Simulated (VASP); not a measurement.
# Al (P-1) in VASP: a series of runs

Runs on Al. Level: PBE. Tasks: single point.

Everything below comes from runs of VASP 6.6.1. Logs are shortened: lines on timing, memory, paths and dates and some standing lists are left out, and cuts for length are marked.

### 1 The cell of the first run

The typed cell holds 4 atoms: a = 2.802 Å, b = 2.802 Å, c = 9.245 Å, α = 82.45°, β = 89.42°, γ = 109.47°.

### 2 Single point, PBE (the part above a cut slid along it)

INCAR reads:

```
SYSTEM = Al
  PREC = Accurate
  ENCUT = 520
  EDIFF = 1E-6
  ISMEAR = 0
  SIGMA = 0.15
  LREAL = .FALSE.
  LASPH = .TRUE.
  NELM = 100
  ALGO = Fast
  ISIF = 2
  LWAVE = .FALSE.
  LCHARG = .FALSE.
  GGA = PE
  NBANDS = 14
```

KPOINTS reads:

```
regular mesh
0
G
  16 16 5
  0 0 0
```

POSCAR reads:

```
Al
1.0
   -1.6174623135      1.6174623135     -1.6174623135
   -1.6174623135     -1.6174623135      1.6174623135
   -1.1322236194      5.9846105601      6.9550879482
Al
4
Direct
   -0.1750000000     -0.4375000000      0.8750000000
    0.4750000000      0.4375000000      0.1250000000
   -0.0750000000     -0.1875000000      0.3750000000
    0.3750000000      0.1875000000      0.6250000000
```

Potentials or basis: VASP PAW PBE potentials, release 64 (Al).

Command:

```console
$ cat potpaw_PBE.64/Al/POTCAR > POTCAR
$ mpirun -np 1 vasp_std > vasp.out
```

OUTCAR:

```text
SYSTEM = Al
   PREC = Accurate
   ENCUT = 520
   EDIFF = 1E-6
   ISMEAR = 0
   LREAL = .FALSE.
   LASPH = .TRUE.
   NELM = 100
   ISIF = 2
   GGA = PE

 ion  position               nearest neighbor table
   1  0.825  0.562  0.875-   2 2.44   4 2.80   4 2.80   2 3.01   4 3.23   4 3.23
   2  0.475  0.438  0.125-   1 2.44   3 2.80   3 2.80   1 3.01   3 3.23   3 3.23
   3  0.925  0.812  0.375-   2 2.80   4 2.80   4 2.80   2 2.80   2 3.23   4 3.23   4 3.23   2 3.23

   4  0.375  0.188  0.625-   1 2.80   3 2.80   3 2.80   1 2.80   1 3.23   3 3.23   3 3.23   1 3.23

  LATTYP: Found a triclinic cell.
 ALAT       =     3.2349246270
 B/A-ratio  =     0.8660254038
 C/A-ratio  =     2.8578838326
 COS(alpha) =     0.0101010101
 COS(beta)  =     0.1224682389
 COS(gamma) =     0.5773502692

  Lattice vectors:

 A1 = (   3.2349246270,   0.0000000000,   0.0000000000)
 A2 = (   1.6174623135,  -1.6174623135,   1.6174623135)
 A3 = (   1.1322236194,  -5.9846105601,  -6.9550879482)

Analysis of symmetry for initial positions (statically):
=====================================================================
 Subroutine PRICEL returns:
 Original cell was already a primitive cell.

 Routine SETGRP: Setting up the symmetry group for a
 triclinic supercell.

 Subroutine GETGRP returns: Found  2 space group operations
 (whereof  1 operations were pure point group operations)
 out of a pool of  2 trial point group operations.

The static configuration has the point symmetry C_1 .
 The point group associated with its full space group is S_2 .

Analysis of symmetry for dynamics (positions and initial velocities):
=====================================================================
 Subroutine PRICEL returns:
 Original cell was already a primitive cell.

 Routine SETGRP: Setting up the symmetry group for a
 triclinic supercell.

 Subroutine GETGRP returns: Found  2 space group operations
 (whereof  1 operations were pure point group operations)
 out of a pool of  2 trial point group operations.

The dynamic configuration has the point symmetry C_1 .
 The point group associated with its full space group is S_2 .

 Subroutine INISYM returns: Found  2 space group operations
 (whereof  1 operations are pure point group operations),
 and found     1 'primitive' translations

----------------------------------------------------------------------------------------

                                     Primitive cell

  volume of cell :      67.7053

  direct lattice vectors                    reciprocal lattice vectors
    -1.617462313  1.617462313 -1.617462313    -0.309126213  0.139106796 -0.170019417
    -1.617462313 -1.617462313  1.617462313    -0.309126213 -0.193203883  0.115922330
    -1.132223619  5.984610560  6.955087948     0.000000000  0.077281553  0.077281553

  length of vectors
     2.801526906  2.801526906  9.245038791     0.379231221  0.382524173  0.109292621

  position of ions in fractional coordinates (direct lattice)
     0.825000000  0.562500000  0.875000000
     0.475000000  0.437500000  0.125000000
     0.925000000  0.812500000  0.375000000
     0.375000000  0.187500000  0.625000000

  ion indices of the primitive-cell ions
   primitive index   ion index
                 1           1
                 2           2
                 3           3
                 4           4

----------------------------------------------------------------------------------------

 KPOINTS: regular mesh

Automatic generation of k-mesh.
 Grid dimensions read from file:
 generate k-points for:   16   16    5

 Generating k-lattice:

  Cartesian coordinates                     Fractional coordinates (reciprocal lattice)
    -0.019320388  0.008694175 -0.010626214     0.062500000 -0.000000000  0.000000000
    -0.019320388 -0.012075243  0.007245146    -0.000000000  0.062500000  0.000000000
     0.000000000  0.015456311  0.015456311     0.000000000  0.000000000  0.200000000

  Length of vectors
     0.023701951  0.023907761  0.021858524

  Shift w.r.t. Gamma in fractional coordinates (k-lattice)
     0.000000000  0.000000000  0.000000000

 Subroutine IBZKPT returns following result:
 ===========================================

 Found    642 irreducible k-points:

 Following reciprocal coordinates:
            Coordinates               Weight
  0.000000  0.000000  0.000000      1.000000
  0.062500 -0.000000  0.000000      2.000000
  0.125000 -0.000000  0.000000      2.000000
  0.187500  0.000000  0.000000      2.000000
  0.250000 -0.000000  0.000000      2.000000
  0.312500 -0.000000  0.000000      2.000000
[... 16 lines left out ...]
 -0.187500  0.062500 -0.000000      2.000000
 -0.125000  0.062500 -0.000000      2.000000
 [... further k-points ...]
   k-points           NKPTS =    642   k-points in BZ     NKDIM =    642   number of bands    NBANDS=     14
   number of dos      NEDOS =    301   number of ions     NIONS =      4
   total plane-waves  NPLWV =  40320
   dimension x,y,z NGX =    24 NGY =   24 NGZ =   70
   dimension x,y,z NGXF=    48 NGYF=   48 NGZF=  140
   ions per type =               4
   NGX,Y,Z   is equivalent  to a cutoff of  14.24, 14.24, 12.59 a.u.
   NGXF,Y,Z  is equivalent  to a cutoff of  28.48, 28.48, 25.18 a.u.
 SYSTEM =  Al
   PREC   = accura    normal or accurate (medium, high low for compatibility)
   ISTART =      0    job   : 0-new  1-cont  2-samecut
   ICHARG =      2    charge: 1-file 2-atom 10-const
   ISPIN  =      1    spin polarized calculation?
   LNONCOLLINEAR =      F non collinear calculations
   LSORBIT =      F    spin-orbit coupling
   LASPH  =      T    aspherical Exc in radial PAW
   ENCUT  =  520.0 eV  38.22 Ry    6.18 a.u.   5.21  5.21 17.19*2*pi/ulx,y,z
   NELM   =    100;   NELMIN=  2; NELMDL= -5     # of ELM steps
   EDIFF  = 0.1E-05   stopping-criterion for ELM
   LREAL  =      F    real-space projection
   EDIFFG = 0.1E-04   stopping-criterion for IOM
   NSW    =      0    number of steps for IOM
   IBRION =     -1    ionic relax: 0-MD 1-quasi-New 2-CG
   NFREE  =      0    steps in history (QN), initial steepest desc. (CG)
   ISIF   =      2    stress and relaxation
   ISYM   =      2    0-nonsym 1-usesym 2-fastsym
   POTIM  = 0.5000    time-step for ionic-motion
   TEBEG  =    0.0;   TEEND  =   0.0 temperature during run
   PSTRESS=    0.0 pullay stress
   NELECT =      12.0000    total number of electrons
   NUPDOWN=      -1.0000    fix difference up-down
   EMIN   =  10.00;   EMAX   =-10.00  energy-range for DOS
   EFERMI =   0.00;   METHOD = LEGACY
   ISMEAR =     0;   SIGMA  =   0.15  broadening in eV -4-tet -1-fermi 0-gaus
   EFERMI_NEDOS =   21; number of points for ismear=-14 and -15
   IALGO  =     68    algorithm
   IMIX   =      4    mixing-type and parameters
     AMIX     =   0.40;   BMIX     =  1.00
     AMIX_MAG =   1.60;   BMIX_MAG =  1.00
  volume/ion in A,a.u.               =      16.93       114.22
  Fermi-wavevector in a.u.,A,eV,Ry     =   0.919590  1.737774 11.505718  0.845646
  Thomas-Fermi vector in A             =   2.044801
   LORBIT       =      0    0 simple, 1 ext, 2 COOP (PROOUT), +10 PAW based schemes
   GGA     = PE    functional components
   LHFCALC =     F    Hartree Fock is set to
   AEXX    =    0.0000 exact exchange contribution
   IVDW    =     0    specifies the selected vdW correction
   LEPSILON=     F    determine dielectric tensor
   LRPA    =     F    only Hartree local field effects (RPA)
 non-spin polarized calculation
 RMM-DIIS sequential band-by-band and
 Gauss-broadening in eV      SIGMA  =   0.15
  energy-cutoff  :      520.00
  volume of cell :       67.71
 maximum number of plane-waves:      1842
 NGX is ok and might be reduce to    24

 number of electron      12.0000000 magnetization

 Free energy of the ion-electron system (eV)
  ---------------------------------------------------
  ext. energy  EPLUGINS =         0.00000000
  ---------------------------------------------------
  free energy    TOTEN  =       -14.40187234 eV

  energy without entropy =      -14.38213923  energy(sigma->0) =      -14.39200579

 E-fermi :   7.6815     XC(G=0): -10.0972

 val. band max:        7.6811488043   @ k =  -0.3750   0.3750   0.4000
 cond. band min:       7.6838684298   @ k =  -0.2500   0.4375   0.2000
 fundamental gap:      0.0027196255
 Fermi energy:         7.6814545792

 k-point     1 :       0.0000    0.0000    0.0000
  band No.  band energies     occupation
      1      -3.2330      2.00000
      2      -1.4822      2.00000
      3      -1.4680      2.00000
      4       3.4572      2.00000
      5       3.9052      2.00000
      6      11.7518      0.00000
      7      11.9735      0.00000
      8      15.9405      0.00000
      9      16.1188      0.00000
     10      16.4966      0.00000
     11      16.6060      0.00000
     12      17.6354      0.00000
     13      17.8291      0.00000
     14      18.1831      0.00000

 k-point     2 :       0.0625   -0.0000    0.0000
  band No.  band energies     occupation
      1      -3.1499      2.00000
      2      -1.4370      2.00000
      3      -1.3490      2.00000
      4       3.5193      2.00000
      5       4.0012      2.00000
      6      11.7696      0.00000
      7      12.0820      0.00000
      8      14.3607      0.00000
      9      15.2653      0.00000
     10      16.1667      0.00000
     11      16.3171      0.00000
     12      16.4397      0.00000
     13      18.4299      0.00000
     14      18.5310      0.00000
[... 343 lines left out ...]
      1      -2.5714      2.00000
      2      -0.8435      2.00000
      3      -0.7999      2.00000
      4       4.0662      2.00000
      5       4.5525      2.00000
      6      10.9537      0.00000
      7      11.7629      0.00000
      8      12.4400      0.00000
      9      12.5850      0.00000
     10      13.2703      0.00000
     11      15.9626      0.00000
     12      17.1744      0.00000
     13      17.4279      0.00000
     14      17.4768      0.00000

 k-point    24 :      -0.1250    0.0625   -0.0000
  band No.  band energies     occupation
      1      -2.9294      2.00000
      2      -1.1984      2.00000
      3      -1.1519      2.00000
      4       3.7332      2.00000
      5       4.2067      2.00000
      6      11.9163      0.00000
      7      12.2412      0.00000
      8      13.0153      0.00000
      9      13.8736      0.00000
     10      15.1554      0.00000
     11      17.0188      0.00000
     12      17.0787      0.00000
     13      17.6201      0.00000
     14      18.1217      0.00000

 [... further k-points ...]

------------------------ aborting loop because EDIFF is reached ----------------------------------------

  FORCE on cell =-STRESS in cart. coord.  units (eV):
  Direction    XX          YY          ZZ          XY          YZ          ZX
  --------------------------------------------------------------------------------------
  -------------------------------------------------------------------------------------
  Total       -0.3012458      0.4185877      2.5590726      0.4005285      0.8427306      0.4833695
  in kB       -7.1286787      9.9054582     60.5578837      9.4781040     19.9423739     11.4384545
  external PRESSURE =      21.1115544 kB  Pullay stress =       0.0000000 kB

 VOLUME and BASIS-vectors are now :
 -----------------------------------------------------------------------------
  energy-cutoff  :      520.00
  volume of cell :       67.71
      direct lattice vectors                 reciprocal lattice vectors
    -1.617462313  1.617462313 -1.617462313    -0.309126213  0.139106796 -0.170019417
    -1.617462313 -1.617462313  1.617462313    -0.309126213 -0.193203883  0.115922330
    -1.132223619  5.984610560  6.955087948     0.000000000  0.077281553  0.077281553

 POSITION                                       TOTAL-FORCE (eV/Angst)
 -----------------------------------------------------------------------------------
     -3.23492      5.66112      5.66112        -0.307016     -0.434601     -1.170067
     -1.61746      0.80873      0.80873         0.307016      0.434601      1.170067
     -3.23492      2.42619      2.42619        -0.016305     -0.035955     -0.041602
     -1.61746      4.04366      4.04366         0.016305      0.035955      0.041602
 -----------------------------------------------------------------------------------
    total drift:                                0.000001     -0.000001      0.000001

  FREE ENERGIE OF THE ION-ELECTRON SYSTEM (eV)
  ---------------------------------------------------
  free  energy   TOTEN  =       -14.4018723401 eV

  energy  without entropy=      -14.3821392332  energy(sigma->0) =      -14.39200579
```

Wall time 5.5 min (1 thread of Intel Xeon Platinum 8488C (Sapphire Rapids), shared host); peak memory 0.53 GiB.

What came out:

```
Free energy            : -14.4019 eV
Pressure               : 2.1 GPa
Largest force          : 1.285 eV/Å
Band gap on the k mesh : zero (bands 6 and 7 overlap by 6.45 eV)
```

Forces on the atoms (eV/Å):
```
Al  -0.307 -0.435 -1.170
Al   0.307  0.435  1.170
Al  -0.016 -0.036 -0.042
Al   0.016  0.036  0.042
```

Levels at points of the mesh, in eV from the Fermi level:
| k point | band 3 | band 4 | band 5 | band 6 | band 7 | band 8 | band 9 | band 10 |
| --- | --- | --- | --- | --- | --- | --- | --- | --- |
| (0.00, 0.00, 0.00) | -9.15 | -4.22 | -3.78 | 4.07 | 4.29 | 8.26 | 8.44 | 8.82 |
| (0.50, 0.00, 0.00) | -4.40 | -4.26 | -3.92 | -3.33 | 0.15 | 0.46 | 1.61 | 1.92 |
| (0.00, 0.50, 0.00) | -4.81 | -4.68 | -3.35 | -2.73 | -0.78 | -0.27 | 2.60 | 2.98 |
| (0.50, 0.50, 0.00) | -2.94 | -2.71 | -1.86 | -1.65 | 0.87 | 2.17 | 2.39 | 2.47 |

Caveat: the cell differs from its parent crystal (the part above a cut slid along it); the stress differs along the axes, from -1 to 6 GPa; forces of over 1 eV/Å act on the atoms, so gaps and moduli don't describe the material at rest.

### 3 Single point, PBE (the part above a cut slid along it)

INCAR reads:

```
SYSTEM = Al
ALGO = Fast
EDIFF = 1E-6
ENCUT = 520
GGA = PE
ISIF = 2
ISMEAR = 0
LASPH = .TRUE.
LCHARG = .FALSE.
LREAL = .FALSE.
LWAVE = .FALSE.
NBANDS = 14
NELM = 100
PREC = Accurate
SIGMA = 0.15
```

KPOINTS reads:

```
k-points
0
G
  16 16 5
  0 0 0
```

POSCAR reads:

```
Al
1.0
   -1.6174623135      1.6174623135     -1.6174623135
   -1.6174623135     -1.6174623135      1.6174623135
   -0.4852386940      5.9846105601      6.9550879482
Al
4
Direct
    0.0000000000     -0.2625000000      0.8750000000
    0.5000000000      0.4625000000      0.1250000000
    0.0000000000     -0.1125000000      0.3750000000
    0.5000000000      0.3125000000      0.6250000000
```

Potentials or basis: VASP PAW PBE potentials, release 64 (Al).

Command:

```console
$ cat potpaw_PBE.64/Al/POTCAR > POTCAR
$ mpirun -np 1 vasp_std > vasp.out
```

OUTCAR:

```text
SYSTEM = Al
   EDIFF = 1E-6
   ENCUT = 520
   GGA = PE
   ISIF = 2
   ISMEAR = 0
   LASPH = .TRUE.
   LREAL = .FALSE.
   NELM = 100
   PREC = Accurate

 ion  position               nearest neighbor table
   1  0.000  0.737  0.875-   2 2.64   4 2.80   4 2.80   2 2.83   2 3.18   4 3.23   4 3.23
   2  0.500  0.462  0.125-   1 2.64   3 2.80   3 2.80   1 2.83   1 3.18   3 3.23   3 3.23
   3  0.000  0.888  0.375-   4 2.80   2 2.80   2 2.80   4 2.80   2 3.23   4 3.23   4 3.23   2 3.23

   4  0.500  0.312  0.625-   1 2.80   3 2.80   3 2.80   1 2.80   3 3.23   1 3.23   3 3.23   1 3.23

  LATTYP: Found a triclinic cell.
 ALAT       =     2.8015269063
 B/A-ratio  =     1.0000000000
 C/A-ratio  =     3.3995097686
 COS(alpha) =     0.0098053354
 COS(beta)  =     0.2647440547
 COS(gamma) =     0.3333333333

  Lattice vectors:

 A1 = (   1.6174623135,  -1.6174623135,   1.6174623135)
 A2 = (  -1.6174623135,  -1.6174623135,   1.6174623135)
 A3 = (   2.1027010075,  -7.6020728736,  -5.3376256347)

Analysis of symmetry for initial positions (statically):
=====================================================================
 Subroutine PRICEL returns:
 Original cell was already a primitive cell.

[... 197 lines left out ...]
     12      17.3040      0.00000
     13      17.7595      0.00000
     14      18.0122      0.00000
[... 377 lines left out ...]
      1      -2.9204      2.00000
      2      -1.2312      2.00000
      3      -1.1000      2.00000
      4       3.7388      2.00000
      5       4.2364      2.00000
      6      11.9836      0.00000
      7      12.3658      0.00000
      8      12.9141      0.00000
      9      14.3905      0.00000
     10      14.4919      0.00000
     11      16.8712      0.00000
     12      17.4492      0.00000
     13      17.9306      0.00000
     14      18.2572      0.00000

 [... further k-points ...]

------------------------ aborting loop because EDIFF is reached ----------------------------------------

  FORCE on cell =-STRESS in cart. coord.  units (eV):
  Direction    XX          YY          ZZ          XY          YZ          ZX
  --------------------------------------------------------------------------------------
  -------------------------------------------------------------------------------------
  Total       -0.2365707      0.1569374      0.7736033      0.2069839      0.0800768      0.3665066
  in kB       -5.5982084      3.7137670     18.3065448      4.8980657      1.8949379      8.6730109
  external PRESSURE =       5.4740344 kB  Pullay stress =       0.0000000 kB

 VOLUME and BASIS-vectors are now :
 -----------------------------------------------------------------------------
  energy-cutoff  :      520.00
  volume of cell :       67.71
      direct lattice vectors                 reciprocal lattice vectors
    -1.617462313  1.617462313 -1.617462313    -0.309126213  0.154563107 -0.154563107
    -1.617462313 -1.617462313  1.617462313    -0.309126213 -0.177747573  0.131378641
    -0.485238694  5.984610560  6.955087948     0.000000000  0.077281553  0.077281553

 POSITION                                       TOTAL-FORCE (eV/Angst)
 -----------------------------------------------------------------------------------
     -1.61746      4.04366      7.27858        -0.234496     -0.096864     -0.273133
     -1.61746      0.80873      0.80873         0.234496      0.096864      0.273133
     -1.61746      0.80873      4.04366        -0.010954     -0.028397     -0.005223
     -1.61746      4.04366      4.04366         0.010954      0.028397      0.005223
 -----------------------------------------------------------------------------------
    total drift:                               -0.000000     -0.000000      0.000001

  FREE ENERGIE OF THE ION-ELECTRON SYSTEM (eV)
  ---------------------------------------------------
  free  energy   TOTEN  =       -14.5955371768 eV

  energy  without entropy=      -14.5758023502  energy(sigma->0) =      -14.58566976
```

OSZICAR:

```text
N       E                     dE             d eps       ncg     rms          rms(c)
DAV:   1     0.577174559673E+01    0.57717E+01   -0.42554E+03 17976   0.681E+02
DAV:   2    -0.140458187003E+02   -0.19818E+02   -0.18315E+02 23494   0.858E+01
DAV:   3    -0.146843094961E+02   -0.63849E+00   -0.63144E+00 23530   0.127E+01
DAV:   4    -0.146887358941E+02   -0.44264E-02   -0.44230E-02 21316   0.133E+00
DAV:   5    -0.146887874707E+02   -0.51577E-04   -0.51576E-04 23506   0.148E-01    0.247E+00
RMM:   6    -0.146333899364E+02    0.55398E-01   -0.72215E-03 18239   0.459E-01    0.143E+00
RMM:   7    -0.145969745819E+02    0.36415E-01   -0.15119E-02 18562   0.662E-01    0.190E-01
RMM:   8    -0.145957189227E+02    0.12557E-02   -0.84049E-04 19537   0.177E-01    0.156E-01
RMM:   9    -0.145955562835E+02    0.16264E-03   -0.20320E-04 20451   0.823E-02    0.324E-02
RMM:  10    -0.145955358690E+02    0.20415E-04   -0.62235E-05 20465   0.442E-02    0.316E-02
RMM:  11    -0.145955387528E+02   -0.28837E-05   -0.14041E-05 21273   0.253E-02    0.146E-02
RMM:  12    -0.145955373767E+02    0.13761E-05   -0.32950E-06 19723   0.113E-02    0.466E-03
RMM:  13    -0.145955371768E+02    0.19995E-06   -0.89835E-07 12725   0.630E-03
   1 F= -.14595537E+02 E0= -.14585670E+02  d E =-.197348E-01
```

Wall time 5.9 min (1 thread of Intel Xeon Platinum 8488C (Sapphire Rapids), shared host); peak memory 0.54 GiB.

Results:

| Item | Value |
| --- | --- |
| Free energy | -14.5955 eV |
| Pressure | 0.5 GPa |
| Largest force | 0.373 eV/Å |
| Band gap on the k mesh | zero (bands 6 and 7 overlap by 6.53 eV) |

Forces on the atoms (eV/Å):
```
Al  -0.234 -0.097 -0.273
Al   0.234  0.097  0.273
Al  -0.011 -0.028 -0.005
Al   0.011  0.028  0.005
```

Caveat: the cell differs from its parent crystal (the part above a cut slid along it).
